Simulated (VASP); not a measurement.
# Os (Fm-3m) in VASP: notebook

Os is run at these levels: LDA; tasks: single point.

All numbers are computed with VASP 6.6.1; they aren't measurements. Logs are shortened: lines on timing, memory, paths and dates and some standing lists are left out, and cuts for length are marked.

**1. The cell of the first run**

The structure is cubic, space group Fm-3m (No. 225). The conventional cell has a = 3.803 Å, b = 3.803 Å, c = 3.803 Å, α = 90.00°, β = 90.00°, γ = 90.00°. Within 3.5 Å of Os (site symmetry m-3m) lie 12 Os at 2.69 Å.

This isn't the form of Os at room conditions, which is hcp.

**2. Single point, LDA**

File INCAR:

```
SYSTEM = Os
PREC = Accurate ; ENCUT = 600
EDIFF = 1E-6 ; ISMEAR = -1
SIGMA = 0.1 ; LREAL = .FALSE.
LASPH = .TRUE. ; NELM = 120
ALGO = Normal ; ISIF = 2
LWAVE = .FALSE. ; LCHARG = .FALSE.
GGA = CA ; NBANDS = 10
GGA_COMPAT = .FALSE.
```

File KPOINTS:

```
Automatic mesh
0
G
  18 18 18
  0 0 0
```

File POSCAR:

```
Os
1.0
    0.0000000000      1.9014107963      1.9014107963
    1.9014107963      0.0000000000      1.9014107963
    1.9014107963      1.9014107963      0.0000000000
Os
1
Direct
    0.0000000000      0.0000000000      0.0000000000
```

Potentials or basis: VASP PAW LDA potentials, release 64 (Os).

The run is started by

```bash
$ cat potpaw_LDA.64/Os/POTCAR > POTCAR
$ mpirun -np 1 vasp_std > vasp.out
```

OUTCAR:

```text
SYSTEM = Os
   PREC = Accurate
   ENCUT = 600
   EDIFF = 1E-6
   ISMEAR = -1
   LREAL = .FALSE.
   LASPH = .TRUE.
   NELM = 120
   ISIF = 2
   GGA = CA

 ion  position               nearest neighbor table
   1  0.000  0.000  0.000-

  LATTYP: Found a face centered cubic cell.
 ALAT       =     3.8028215926

  Lattice vectors:

 A1 = (   0.0000000000,   1.9014107963,   1.9014107963)
 A2 = (   1.9014107963,   0.0000000000,   1.9014107963)
 A3 = (   1.9014107963,   1.9014107963,   0.0000000000)

Analysis of symmetry for initial positions (statically):
=====================================================================
 Subroutine PRICEL returns:
 Original cell was already a primitive cell.

 Routine SETGRP: Setting up the symmetry group for a
 face centered cubic supercell.

 Subroutine GETGRP returns: Found 48 space group operations
 (whereof 48 operations were pure point group operations)
 out of a pool of 48 trial point group operations.

The static configuration has the point symmetry O_h .

Analysis of symmetry for dynamics (positions and initial velocities):
=====================================================================
 Subroutine PRICEL returns:
 Original cell was already a primitive cell.

 Routine SETGRP: Setting up the symmetry group for a
 face centered cubic supercell.

 Subroutine GETGRP returns: Found 48 space group operations
 (whereof 48 operations were pure point group operations)
 out of a pool of 48 trial point group operations.

The dynamic configuration has the point symmetry O_h .

 Subroutine INISYM returns: Found 48 space group operations
 (whereof 48 operations are pure point group operations),
 and found     1 'primitive' translations

----------------------------------------------------------------------------------------

                                     Primitive cell

  volume of cell :      13.7486

  direct lattice vectors                    reciprocal lattice vectors
     0.000000000  1.901410796  1.901410796    -0.262962639  0.262962639  0.262962639
     1.901410796  0.000000000  1.901410796     0.262962639 -0.262962639  0.262962639
     1.901410796  1.901410796  0.000000000     0.262962639  0.262962639 -0.262962639

  length of vectors
     2.689000936  2.689000936  2.689000936     0.455464650  0.455464650  0.455464650

  position of ions in fractional coordinates (direct lattice)
     0.000000000  0.000000000  0.000000000

  ion indices of the primitive-cell ions
   primitive index   ion index
                 1           1

----------------------------------------------------------------------------------------

 KPOINTS: Automatic mesh

Automatic generation of k-mesh.
 Grid dimensions read from file:
 generate k-points for:   18   18   18

 Generating k-lattice:

  Cartesian coordinates                     Fractional coordinates (reciprocal lattice)
    -0.014609035  0.014609035  0.014609035     0.055555556  0.000000000  0.000000000
     0.014609035 -0.014609035  0.014609035     0.000000000  0.055555556  0.000000000
     0.014609035  0.014609035 -0.014609035     0.000000000  0.000000000  0.055555556

  Length of vectors
     0.025303592  0.025303592  0.025303592

  Shift w.r.t. Gamma in fractional coordinates (k-lattice)
     0.000000000  0.000000000  0.000000000

 Subroutine IBZKPT returns following result:
 ===========================================

 Found    195 irreducible k-points:

 Following reciprocal coordinates:
            Coordinates               Weight
  0.000000  0.000000  0.000000      1.000000
  0.055556  0.000000  0.000000      8.000000
  0.111111  0.000000  0.000000      8.000000
  0.166667  0.000000  0.000000      8.000000
  0.222222  0.000000  0.000000      8.000000
  0.277778  0.000000  0.000000      8.000000
[... 16 lines left out ...]
 -0.277778  0.055556  0.000000     24.000000
 -0.222222  0.055556  0.000000     24.000000
 [... further k-points ...]
   k-points           NKPTS =    195   k-points in BZ     NKDIM =    195   number of bands    NBANDS=     10
   number of dos      NEDOS =    301   number of ions     NIONS =      1
   total plane-waves  NPLWV =  13824
   dimension x,y,z NGX =    24 NGY =   24 NGZ =   24
   dimension x,y,z NGXF=    48 NGYF=   48 NGZF=   48
   ions per type =               1
   NGX,Y,Z   is equivalent  to a cutoff of  14.84, 14.84, 14.84 a.u.
   NGXF,Y,Z  is equivalent  to a cutoff of  29.68, 29.68, 29.68 a.u.
 SYSTEM =  Os
   PREC   = accura    normal or accurate (medium, high low for compatibility)
   ISTART =      0    job   : 0-new  1-cont  2-samecut
   ICHARG =      2    charge: 1-file 2-atom 10-const
   ISPIN  =      1    spin polarized calculation?
   LNONCOLLINEAR =      F non collinear calculations
   LSORBIT =      F    spin-orbit coupling
   LASPH  =      T    aspherical Exc in radial PAW
   ENCUT  =  600.0 eV  44.10 Ry    6.64 a.u.   5.37  5.37  5.37*2*pi/ulx,y,z
   NELM   =    120;   NELMIN=  2; NELMDL= -5     # of ELM steps
   EDIFF  = 0.1E-05   stopping-criterion for ELM
   LREAL  =      F    real-space projection
   EDIFFG = 0.1E-04   stopping-criterion for IOM
   NSW    =      0    number of steps for IOM
   IBRION =     -1    ionic relax: 0-MD 1-quasi-New 2-CG
   NFREE  =      0    steps in history (QN), initial steepest desc. (CG)
   ISIF   =      2    stress and relaxation
   ISYM   =      2    0-nonsym 1-usesym 2-fastsym
   POTIM  = 0.5000    time-step for ionic-motion
   TEBEG  =    0.0;   TEEND  =   0.0 temperature during run
   PSTRESS=    0.0 pullay stress
   NELECT =       8.0000    total number of electrons
   NUPDOWN=      -1.0000    fix difference up-down
   EMIN   =  10.00;   EMAX   =-10.00  energy-range for DOS
   EFERMI =   0.00;   METHOD = LEGACY
   ISMEAR =    -1;   SIGMA  =   0.10  broadening in eV -4-tet -1-fermi 0-gaus
   EFERMI_NEDOS =   21; number of points for ismear=-14 and -15
   IALGO  =     38    algorithm
   IMIX   =      4    mixing-type and parameters
     AMIX     =   0.40;   BMIX     =  1.00
     AMIX_MAG =   1.60;   BMIX_MAG =  1.00
  volume/ion in A,a.u.               =      13.75        92.78
  Fermi-wavevector in a.u.,A,eV,Ry     =   1.366739  2.582762 25.415344  1.867975
  Thomas-Fermi vector in A             =   2.492853
   LORBIT       =      0    0 simple, 1 ext, 2 COOP (PROOUT), +10 PAW based schemes
   GGA     = CA    functional components
   LHFCALC =     F    Hartree Fock is set to
   AEXX    =    0.0000 exact exchange contribution
   IVDW    =     0    specifies the selected vdW correction
   LEPSILON=     F    determine dielectric tensor
   LRPA    =     F    only Hartree local field effects (RPA)
 non-spin polarized calculation
  energy-cutoff  :      600.00
  volume of cell :       13.75
 maximum number of plane-waves:       473
 NGX is ok and might be reduce to    24

 number of electron       8.0000000 magnetization

 Free energy of the ion-electron system (eV)
  ---------------------------------------------------
  ext. energy  EPLUGINS =         0.00000000
  ---------------------------------------------------
  free energy    TOTEN  =       -12.52755442 eV

  energy without entropy =      -12.50282079  energy(sigma->0) =      -12.51518760

 E-fermi :   9.5216     XC(G=0): -14.2763

 val. band max:        9.5072924758   @ k =   0.2778   0.0556   0.0000
 cond. band min:       9.5347233019   @ k =   0.0556   0.0000   0.0000
 fundamental gap:      0.0274308262
 Fermi energy:         9.5216289260

 k-point     1 :       0.0000    0.0000    0.0000
  band No.  band energies     occupation
      1      -1.3673      2.00000
      2       6.4417      2.00000
      3       6.4417      2.00000
      4       6.4417      2.00000
      5       9.5856      0.69044
      6       9.5856      0.69044
      7      23.8544      0.00000
      8      29.7300      0.00000
      9      29.7300      0.00000
     10      29.7300      0.00000

 k-point     2 :       0.0556    0.0000    0.0000
  band No.  band energies     occupation
      1      -1.2190      2.00000
      2       6.3512      2.00000
      3       6.5100      2.00000
      4       6.5100      2.00000
      5       9.5347      0.93462
      6       9.5347      0.93462
      7      24.1329      0.00000
      8      28.9740      0.00000
      9      29.9941      0.00000
     10      29.9941      0.00000

 k-point     3 :       0.1111    0.0000    0.0000
  band No.  band energies     occupation
      1      -0.7910      2.00000
      2       6.1203      2.00000
      3       6.6885      2.00000
      4       6.6885      2.00000
      5       9.4220      1.46052
      6       9.4220      1.46052
      7      24.8941      0.00000
      8      27.5556      0.00000
      9      30.7635      0.00000
     10      30.7635      0.00000

 k-point     4 :       0.1667    0.0000    0.0000
  band No.  band energies     occupation
      1      -0.1413      2.00000
      2       5.8599      2.00000
      3       6.8873      2.00000
      4       6.8873      2.00000
      5       9.3698      1.64050
      6       9.3698      1.64050
      7      25.5433      0.00000
      8      26.5374      0.00000
      9      31.9758      0.00000
     10      31.9758      0.00000
[... 222 lines left out ...]
 k-point    22 :      -0.3333    0.0556    0.0000
  band No.  band energies     occupation
      1       1.8020      2.00000
      2       6.5106      2.00000
      3       6.6723      2.00000
      4       6.8757      2.00000
      5      10.5114      0.00010
      6      11.5697      0.00000
      7      21.6189      0.00000
      8      25.4784      0.00000
      9      31.5161      0.00000
     10      33.6130      0.00000

 k-point    23 :      -0.2778    0.0556    0.0000
  band No.  band energies     occupation
      1       1.5406      2.00000
      2       6.0039      2.00000
      3       6.7550      2.00000
      4       6.8885      2.00000
      5       9.7666      0.15891
      6      10.8550      0.00000
      7      22.9708      0.00000
      8      26.8968      0.00000
      9      32.7437      0.00000
     10      34.0760      0.00000

 k-point    24 :      -0.2222    0.0556    0.0000
  band No.  band energies     occupation
      1       0.9726      2.00000
      2       5.6328      2.00000
      3       6.9389      2.00000
      4       7.0520      2.00000
      5       9.1945      1.92688
      6      10.2215      0.00183
      7      24.2386      0.00000
      8      27.5121      0.00000
      9      32.6531      0.00000
     10      33.9339      0.00000

 [... further k-points ...]

------------------------ aborting loop because EDIFF is reached ----------------------------------------

  FORCE on cell =-STRESS in cart. coord.  units (eV):
  Direction    XX          YY          ZZ          XY          YZ          ZX
  --------------------------------------------------------------------------------------
  -------------------------------------------------------------------------------------
  Total        0.1085706      0.1085706      0.1085706      0.0000000     -0.0000000      0.0000000
  in kB       12.6521680     12.6521680     12.6521680      0.0000000     -0.0000000      0.0000000
  external PRESSURE =      12.6521680 kB  Pullay stress =       0.0000000 kB

 VOLUME and BASIS-vectors are now :
 -----------------------------------------------------------------------------
  energy-cutoff  :      600.00
  volume of cell :       13.75
      direct lattice vectors                 reciprocal lattice vectors
     0.000000000  1.901410796  1.901410796    -0.262962639  0.262962639  0.262962639
     1.901410796  0.000000000  1.901410796     0.262962639 -0.262962639  0.262962639
     1.901410796  1.901410796  0.000000000     0.262962639  0.262962639 -0.262962639

 POSITION                                       TOTAL-FORCE (eV/Angst)
 -----------------------------------------------------------------------------------
      0.00000      0.00000      0.00000         0.000000      0.000000      0.000000
 -----------------------------------------------------------------------------------
    total drift:                                0.000000      0.000000      0.000000

  FREE ENERGIE OF THE ION-ELECTRON SYSTEM (eV)
  ---------------------------------------------------
  free  energy   TOTEN  =       -12.5275544213 eV

  energy  without entropy=      -12.5028207869  energy(sigma->0) =      -12.51518760
```

It took 19 s on 1 thread of Intel Xeon 8481C, shared host; peak memory 0.16 GiB.

What came out:

| Item | Value |
| --- | --- |
| Free energy | -12.5276 eV |
| Pressure | 1.3 GPa |
| Band gap on the k mesh | zero (bands 4 and 5 overlap by 3.97 eV) |

Caveat: spin-orbit coupling is left out, which moves the levels of the heavy elements.

**3. Single point, LDA (13.47 Å³/atom)**

This run uses another cell than the first one, of 13.47 Å³/atom.

File INCAR:

```
PREC     = Accurate       # precision mode
ENCUT    = 600            # plane-wave cutoff, eV
EDIFF    = 1E-6           # SCF threshold, eV
ISMEAR   = -1             # smearing method
SIGMA    = 0.1            # smearing width, eV
LREAL    = F              # projectors in reciprocal space
LASPH    = T              # aspherical terms in the spheres
NELM     = 120            # most SCF steps
ALGO     = Normal         # electronic algorithm
ISIF     = 2              # what is computed and relaxed
LWAVE    = F              # write WAVECAR
LCHARG   = F              # write CHGCAR
GGA      = CA             # functional
NBANDS   = 10             # bands
GGA_COMPAT= F
```

File KPOINTS:

```
regular mesh
0
Gamma
  17 17 17
```

File POSCAR:

```
Os
1.0
    0.0000000000      1.8886492655      1.8886492655
    1.8886492655      0.0000000000      1.8886492655
    1.8886492655      1.8886492655      0.0000000000
Os
1
Direct
    0.0000000000      0.0000000000      0.0000000000
```

Potentials or basis: VASP PAW LDA potentials, release 64 (Os).

The run is started by

```bash
$ cat potpaw_LDA.64/Os/POTCAR > POTCAR
$ mpirun -np 1 vasp_std > vasp.out
```

Wall time 15 s (1 thread of Intel Xeon 8481C, shared host); peak memory 0.15 GiB.

The run converged. Its results:

```
Free energy            : -12.5107 eV
Pressure               : 11.1 GPa
Band gap on the k mesh : zero (bands 4 and 5 overlap by 4.20 eV)
```

Levels at points of the mesh, in eV from the Fermi level:
| k point | band 2 | band 3 | band 4 | band 5 | band 6 | band 7 |
| --- | --- | --- | --- | --- | --- | --- |
| (0.00, 0.00, 0.00) | -3.19 | -3.19 | -3.19 | 0.05 | 0.05 | 14.30 |

Caveat: the cell stands under pressure; spin-orbit coupling is left out, which moves the levels of the heavy elements.

The gap in the log of VASP goes by the Fermi energy; the results here count the filled bands.